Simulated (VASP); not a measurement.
# FeCoC6N6 (Fm-3m) in VASP: single point with PBE

Aim: the single point of FeCoC6N6 with PBE.

Program: VASP 6.6.1. These are calculated values, not measurements. Logs are shortened: lines on timing, memory, paths and dates and some standing lists are left out, and cuts for length are marked.

### 1 The cell of the first run

It takes space group Fm-3m (No. 225, cubic). The conventional cell has a = 10.231 Å, b = 10.231 Å, c = 10.231 Å, α = 90.00°, β = 90.00°, γ = 90.00°. Within 2.6 Å of Fe (site symmetry m-3m) lie 6 C at 1.94 Å. Co (site symmetry m-3m) has 6 N at 2.01 Å within 2.7 Å. C (site symmetry 4mm) has 1 N at 1.17 Å within 1.6 Å. N (site symmetry 4mm) has 1 C at 1.17 Å within 1.6 Å.

### 2 Single point, PBE, collinear spin, ferromagnetic start

INCAR

```
ALGO = Normal
EDIFF = 1E-6
ENCUT = 700
GGA = PE
GGA_COMPAT = F
ISIF = 2
ISMEAR = 0
ISPIN = 2
LASPH = T
LCHARG = F
LMAXMIX = 4
LORBIT = 11
LREAL = F
LWAVE = F
MAGMOM = 4 3 0 0 0 0 0 0 0 0 0 0 0 0
NBANDS = 60
NELM = 200
PREC = Accurate
SIGMA = 0.1
```

KPOINTS

```
k-points
0
Gamma
  4 4 4
```

POSCAR

```
FeCoC6N6
1.0
    0.0000000000      5.1155000000      5.1155000000
    5.1155000000      0.0000000000      5.1155000000
    5.1155000000      5.1155000000      0.0000000000
Fe Co C N
1 1 6 6
Direct
    0.0000000000      0.0000000000      0.0000000000
    0.5000000000      0.5000000000      0.5000000000
    0.8105757000      0.1894243000      0.1894243000
    0.1894243000      0.8105757000      0.1894243000
    0.1894243000      0.1894243000      0.8105757000
    0.1894243000      0.8105757000      0.8105757000
    0.8105757000      0.1894243000      0.8105757000
    0.8105757000      0.8105757000      0.1894243000
    0.6962173800      0.3037826200      0.3037826200
    0.3037826200      0.6962173800      0.3037826200
    0.3037826200      0.3037826200      0.6962173800
    0.3037826200      0.6962173800      0.6962173800
    0.6962173800      0.3037826200      0.6962173800
    0.6962173800      0.6962173800      0.3037826200
```

Potentials or basis: VASP PAW PBE potentials, release 64 (Fe_sv, Co_sv, C, N).

Started as:

```
$ cat potpaw_PBE.64/Fe_sv/POTCAR potpaw_PBE.64/Co_sv/POTCAR potpaw_PBE.64/C/POTCAR potpaw_PBE.64/N/POTCAR > POTCAR
$ mpirun -np 1 vasp_std > vasp.out
```

OUTCAR:

```text
EDIFF = 1E-6
   ENCUT = 700
   GGA = PE
   ISIF = 2
   ISMEAR = 0
   ISPIN = 2
   LASPH = T
   LORBIT = 11
   LREAL = F
   NELM = 200
   PREC = Accurate

 ion  position               nearest neighbor table
   1  0.000  0.000  0.000-   3 1.94   4 1.94   5 1.94   6 1.94   7 1.94   8 1.94
   2  0.500  0.500  0.500-   9 2.01  10 2.01  11 2.01  12 2.01  13 2.01  14 2.01
   3  0.811  0.189  0.189-   9 1.17   1 1.94
   4  0.189  0.811  0.189-  10 1.17   1 1.94
   5  0.189  0.189  0.811-  11 1.17   1 1.94
   6  0.189  0.811  0.811-  12 1.17   1 1.94
   7  0.811  0.189  0.811-  13 1.17   1 1.94
   8  0.811  0.811  0.189-  14 1.17   1 1.94
   9  0.696  0.304  0.304-   3 1.17   2 2.01
  10  0.304  0.696  0.304-   4 1.17   2 2.01
  11  0.304  0.304  0.696-   5 1.17   2 2.01
  12  0.304  0.696  0.696-   6 1.17   2 2.01
  13  0.696  0.304  0.696-   7 1.17   2 2.01
  14  0.696  0.696  0.304-   8 1.17   2 2.01

  LATTYP: Found a face centered cubic cell.
 ALAT       =    10.2310000000

  Lattice vectors:

 A1 = (   0.0000000000,   5.1155000000,   5.1155000000)
 A2 = (   5.1155000000,   0.0000000000,   5.1155000000)
 A3 = (   5.1155000000,   5.1155000000,   0.0000000000)

Analysis of symmetry for initial positions (statically):
=====================================================================
 Subroutine PRICEL returns:
 Original cell was already a primitive cell.

 Routine SETGRP: Setting up the symmetry group for a
 face centered cubic supercell.

 Subroutine GETGRP returns: Found 48 space group operations
 (whereof 48 operations were pure point group operations)
 out of a pool of 48 trial point group operations.

The static configuration has the point symmetry O_h .

Analysis of symmetry for dynamics (positions and initial velocities):
=====================================================================
 Subroutine PRICEL returns:
 Original cell was already a primitive cell.

 Routine SETGRP: Setting up the symmetry group for a
 face centered cubic supercell.

 Subroutine GETGRP returns: Found 48 space group operations
 (whereof 48 operations were pure point group operations)
 out of a pool of 48 trial point group operations.

The dynamic configuration has the point symmetry O_h .

Analysis of structural, dynamic, and magnetic symmetry:
=====================================================================
 Subroutine PRICEL returns:
 Original cell was already a primitive cell.

 Routine SETGRP: Setting up the symmetry group for a
 face centered cubic supercell.

 Subroutine GETGRP returns: Found 48 space group operations
 (whereof 48 operations were pure point group operations)
 out of a pool of 48 trial point group operations.

The overall configuration has the point symmetry O_h .

 Subroutine INISYM returns: Found 48 space group operations
 (whereof 48 operations are pure point group operations),
 and found     1 'primitive' translations

----------------------------------------------------------------------------------------

                                     Primitive cell

  volume of cell :     267.7283

  direct lattice vectors                    reciprocal lattice vectors
     0.000000000  5.115500000  5.115500000    -0.097742156  0.097742156  0.097742156
     5.115500000  0.000000000  5.115500000     0.097742156 -0.097742156  0.097742156
     5.115500000  5.115500000  0.000000000     0.097742156  0.097742156 -0.097742156

  length of vectors
     7.234409478  7.234409478  7.234409478     0.169294381  0.169294381  0.169294381

  position of ions in fractional coordinates (direct lattice)
     0.000000000  0.000000000  0.000000000
     0.500000000  0.500000000  0.500000000
     0.810575700  0.189424300  0.189424300
     0.189424300  0.810575700  0.189424300
     0.189424300  0.189424300  0.810575700
     0.189424300  0.810575700  0.810575700
     0.810575700  0.189424300  0.810575700
     0.810575700  0.810575700  0.189424300
     0.696217380  0.303782620  0.303782620
     0.303782620  0.696217380  0.303782620
     0.303782620  0.303782620  0.696217380
     0.303782620  0.696217380  0.696217380
     0.696217380  0.303782620  0.696217380
     0.696217380  0.696217380  0.303782620

  ion indices of the primitive-cell ions
   primitive index   ion index
                 1           1
                 2           2
                 3           3
                 4           4
                 5           5
                 6           6
                 7           7
                 8           8
                 9           9
                10          10
                11          11
[... 34 lines left out ...]
  0.500000  0.000000  0.000000      4.000000
  0.250000  0.250000  0.000000      6.000000
  0.500000  0.250000  0.000000     24.000000
 -0.250000  0.250000  0.000000     12.000000
  0.500000  0.500000  0.000000      3.000000
 -0.250000  0.500000  0.250000      6.000000
   k-points           NKPTS =      8   k-points in BZ     NKDIM =      8   number of bands    NBANDS=     60
   number of dos      NEDOS =    301   number of ions     NIONS =     14
   total plane-waves  NPLWV = 262144
   dimension x,y,z NGX =    64 NGY =   64 NGZ =   64
   dimension x,y,z NGXF=   128 NGYF=  128 NGZF=  128
   ions per type =               1   1   6   6
   NGX,Y,Z   is equivalent  to a cutoff of  14.71, 14.71, 14.71 a.u.
   NGXF,Y,Z  is equivalent  to a cutoff of  29.41, 29.41, 29.41 a.u.
 SYSTEM =  unknown system
   PREC   = accura    normal or accurate (medium, high low for compatibility)
   ISTART =      0    job   : 0-new  1-cont  2-samecut
   ICHARG =      2    charge: 1-file 2-atom 10-const
   ISPIN  =      2    spin polarized calculation?
   LNONCOLLINEAR =      F non collinear calculations
   LSORBIT =      F    spin-orbit coupling
   LASPH  =      T    aspherical Exc in radial PAW
   ENCUT  =  700.0 eV  51.45 Ry    7.17 a.u.  15.61 15.61 15.61*2*pi/ulx,y,z
   NELM   =    200;   NELMIN=  2; NELMDL= -5     # of ELM steps
   EDIFF  = 0.1E-05   stopping-criterion for ELM
   LREAL  =      F    real-space projection
   EDIFFG = 0.1E-04   stopping-criterion for IOM
   NSW    =      0    number of steps for IOM
   IBRION =     -1    ionic relax: 0-MD 1-quasi-New 2-CG
   NFREE  =      0    steps in history (QN), initial steepest desc. (CG)
   ISIF   =      2    stress and relaxation
   ISYM   =      2    0-nonsym 1-usesym 2-fastsym
   POTIM  = 0.5000    time-step for ionic-motion
   TEBEG  =    0.0;   TEEND  =   0.0 temperature during run
   PSTRESS=    0.0 pullay stress
   NELECT =      87.0000    total number of electrons
   NUPDOWN=      -1.0000    fix difference up-down
   EMIN   =  10.00;   EMAX   =-10.00  energy-range for DOS
   EFERMI =   0.00;   METHOD = LEGACY
   ISMEAR =     0;   SIGMA  =   0.10  broadening in eV -4-tet -1-fermi 0-gaus
   EFERMI_NEDOS =   21; number of points for ismear=-14 and -15
   IALGO  =     38    algorithm
   IMIX   =      4    mixing-type and parameters
     AMIX     =   0.40;   BMIX     =  1.00
     AMIX_MAG =   1.60;   BMIX_MAG =  1.00
  volume/ion in A,a.u.               =      19.12       129.05
  Fermi-wavevector in a.u.,A,eV,Ry     =   1.125511  2.126908 17.235527  1.266775
  Thomas-Fermi vector in A             =   2.262189
   LORBIT       =     11    0 simple, 1 ext, 2 COOP (PROOUT), +10 PAW based schemes
   GGA     = PE    functional components
   LHFCALC =     F    Hartree Fock is set to
   AEXX    =    0.0000 exact exchange contribution
   IVDW    =     0    specifies the selected vdW correction
   LEPSILON=     F    determine dielectric tensor
   LRPA    =     F    only Hartree local field effects (RPA)
 spin polarized calculation
 Gauss-broadening in eV      SIGMA  =   0.10
  energy-cutoff  :      700.00
  volume of cell :      267.73
 maximum number of plane-waves:     11278
 NGX is ok and might be reduce to    64
   NGX = 31   NGY = 31   NGZ = 31

 number of electron      87.0000009 magnetization       0.9994551

 Free energy of the ion-electron system (eV)
  ---------------------------------------------------
  ext. energy  EPLUGINS =         0.00000000
  ---------------------------------------------------
  free energy    TOTEN  =      -115.24485146 eV

  energy without entropy =     -115.17652464  energy(sigma->0) =     -115.21068805

 E-fermi :  -1.7117     XC(G=0):  -7.0685

 val. band max:       -1.7125242749   @ k =   0.0000   0.0000   0.0000
 cond. band min:      -1.6487857619   @ k =   0.5000   0.5000   0.0000
 fundamental gap:      0.0637385130
 Fermi energy:        -1.7116549013

 spin component 1

 k-point     1 :       0.0000    0.0000    0.0000
  band No.  band energies     occupation
      1     -97.5760      1.00000
      2     -88.9999      1.00000
      3     -60.7924      1.00000
      4     -60.7923      1.00000
      5     -60.7923      1.00000
      6     -55.0260      1.00000
[... 453 lines left out ...]
     54       3.9261      0.00000
     55       3.9626      0.00000
 Fermi energy:        -1.7116549013

 spin component 2

 k-point     1 :       0.0000    0.0000    0.0000
  band No.  band energies     occupation
      1     -97.5241      1.00000
      2     -88.0234      1.00000
      3     -60.7420      1.00000
      4     -60.7420      1.00000
      5     -60.7419      1.00000
      6     -54.0723      1.00000
[... 453 lines left out ...]
     54       3.9521      0.00000
     55       3.9745      0.00000
 [bands above 55 left out]

------------------------ aborting loop because EDIFF is reached ----------------------------------------

  FORCE on cell =-STRESS in cart. coord.  units (eV):
  Direction    XX          YY          ZZ          XY          YZ          ZX
  --------------------------------------------------------------------------------------
  -------------------------------------------------------------------------------------
  Total       -9.6347171     -9.6347171     -9.6347171      0.0000000     -0.0000000      0.0000000
  in kB      -57.6574312    -57.6574312    -57.6574312      0.0000000     -0.0000000      0.0000000
  external PRESSURE =     -57.6574312 kB  Pullay stress =       0.0000000 kB

 VOLUME and BASIS-vectors are now :
 -----------------------------------------------------------------------------
  energy-cutoff  :      700.00
  volume of cell :      267.73
      direct lattice vectors                 reciprocal lattice vectors
     0.000000000  5.115500000  5.115500000    -0.097742156  0.097742156  0.097742156
     5.115500000  0.000000000  5.115500000     0.097742156 -0.097742156  0.097742156
     5.115500000  5.115500000  0.000000000     0.097742156  0.097742156 -0.097742156

 POSITION                                       TOTAL-FORCE (eV/Angst)
 -----------------------------------------------------------------------------------
      0.00000      0.00000      0.00000         0.000000     -0.000000     -0.000000
      5.11550      5.11550      5.11550        -0.000000     -0.000000     -0.000000
      1.93800      5.11550      5.11550        -0.173043     -0.000000     -0.000000
      5.11550      1.93800      5.11550         0.000000     -0.173043     -0.000000
      5.11550      5.11550      1.93800         0.000000     -0.000000     -0.173043
      8.29300      5.11550      5.11550         0.173043     -0.000000     -0.000000
      5.11550      8.29300      5.11550         0.000000      0.173043     -0.000000
      5.11550      5.11550      8.29300         0.000000     -0.000000      0.173043
      3.10800      5.11550      5.11550         1.214892     -0.000000     -0.000000
      5.11550      3.10800      5.11550         0.000000      1.214892     -0.000000
      5.11550      5.11550      3.10800         0.000000     -0.000000      1.214892
      7.12300      5.11550      5.11550        -1.214892     -0.000000     -0.000000
      5.11550      7.12300      5.11550         0.000000     -1.214892     -0.000000
      5.11550      5.11550      7.12300         0.000000     -0.000000     -1.214892
 -----------------------------------------------------------------------------------
    total drift:                               -0.000000     -0.000000      0.000000

  FREE ENERGIE OF THE ION-ELECTRON SYSTEM (eV)
  ---------------------------------------------------
  free  energy   TOTEN  =      -115.2448514610 eV

  energy  without entropy=     -115.1765246390  energy(sigma->0) =     -115.21068805

 total charge

# of ion       s       p       d       tot
------------------------------------------
    1        2.183   6.108   5.434  13.726
    2        2.175   6.120   6.495  14.791
    3        0.945   1.617   0.000   2.563
    4        0.945   1.617   0.000   2.563
    5        0.945   1.617   0.000   2.563
    6        0.945   1.617   0.000   2.563
    7        0.945   1.617   0.000   2.563
    8        0.945   1.617   0.000   2.563
    9        1.282   2.564   0.000   3.846
   10        1.282   2.564   0.000   3.846
   11        1.282   2.564   0.000   3.846
   12        1.282   2.564   0.000   3.846
   13        1.282   2.564   0.000   3.846
   14        1.282   2.564   0.000   3.846
--------------------------------------------------
tot         17.723  37.318  11.929  66.970

 magnetization (x)

# of ion       s       p       d       tot
------------------------------------------
    1        0.003   0.004   0.838   0.846
    2       -0.000  -0.000   0.044   0.043
    3       -0.005  -0.013   0.000  -0.018
    4       -0.005  -0.013   0.000  -0.018
    5       -0.005  -0.013   0.000  -0.018
    6       -0.005  -0.013   0.000  -0.018
    7       -0.005  -0.013   0.000  -0.018
    8       -0.005  -0.013   0.000  -0.018
    9        0.001   0.023   0.000   0.024
   10        0.001   0.023   0.000   0.024
   11        0.001   0.023   0.000   0.024
   12        0.001   0.023   0.000   0.024
   13        0.001   0.023   0.000   0.024
   14        0.001   0.023   0.000   0.024
--------------------------------------------------
tot         -0.021   0.066   0.882   0.926
```

It took 11 min on 1 thread of Intel Xeon Platinum 8488C (Sapphire Rapids), shared host; peak memory 0.93 GiB.

What came out:

```yaml
Free_energy: -115.2449 eV
Pressure: -5.8 GPa
Largest_force: 1.215 eV/Å
Band_gap_on_the_k_mesh: zero (filled and empty bands overlap)
Net_moment: 1.00 μB per cell
Site_moments: Fe +0.85; Co +0.04; C -0.02; N +0.02 μB
Valence_electrons_inside_the_program's_atomic_spheres: Fe 13.73; Co 14.79; C 2.56; N 3.85
```

Forces on the atoms (eV/Å):
```
Fe   0.000  0.000  0.000
Co   0.000  0.000  0.000
C   -0.173  0.000  0.000
C    0.000 -0.173  0.000
C    0.000  0.000 -0.173
C    0.173  0.000  0.000
C    0.000  0.173  0.000
C    0.000  0.000  0.173
N    1.215  0.000  0.000
N    0.000  1.215  0.000
N    0.000  0.000  1.215
N   -1.215  0.000  0.000
N    0.000 -1.215  0.000
N    0.000  0.000 -1.215
```

Levels at points of the mesh, in eV from the Fermi level:
Spin up:
```csv
k point,band 41,band 42,band 43,band 44,band 45,band 46,band 47,band 48
"(0.00, 0.00, 0.00)",-1.93,-0.63,-0.63,-0.63,0.68,0.68,3.67,3.67
"(0.50, 0.00, 0.00)",-1.12,-0.92,-0.88,-0.88,0.93,0.93,3.50,3.50
"(0.50, 0.50, 0.00)",-1.08,-0.72,-0.72,-0.63,0.68,0.81,3.43,3.70
```
Spin down:
```csv
k point,band 41,band 42,band 43,band 44,band 45,band 46,band 47,band 48
"(0.00, 0.00, 0.00)",-1.68,0.00,0.00,0.00,0.74,0.74,3.98,3.98
"(0.50, 0.00, 0.00)",-1.08,-0.14,-0.09,-0.09,0.96,0.96,3.83,3.83
"(0.50, 0.50, 0.00)",-1.03,0.00,0.06,0.06,0.74,0.85,3.76,4.01
```

Caveat: the cell stands under tension; forces of over 1 eV/Å act on the atoms, so gaps and moduli don't describe the material at rest. With open d or f shells a metallic result of PBE can be an artefact of self-interaction; +U or a hybrid may open a gap.

The gap in the log of VASP goes by the Fermi energy; the results here count the filled bands.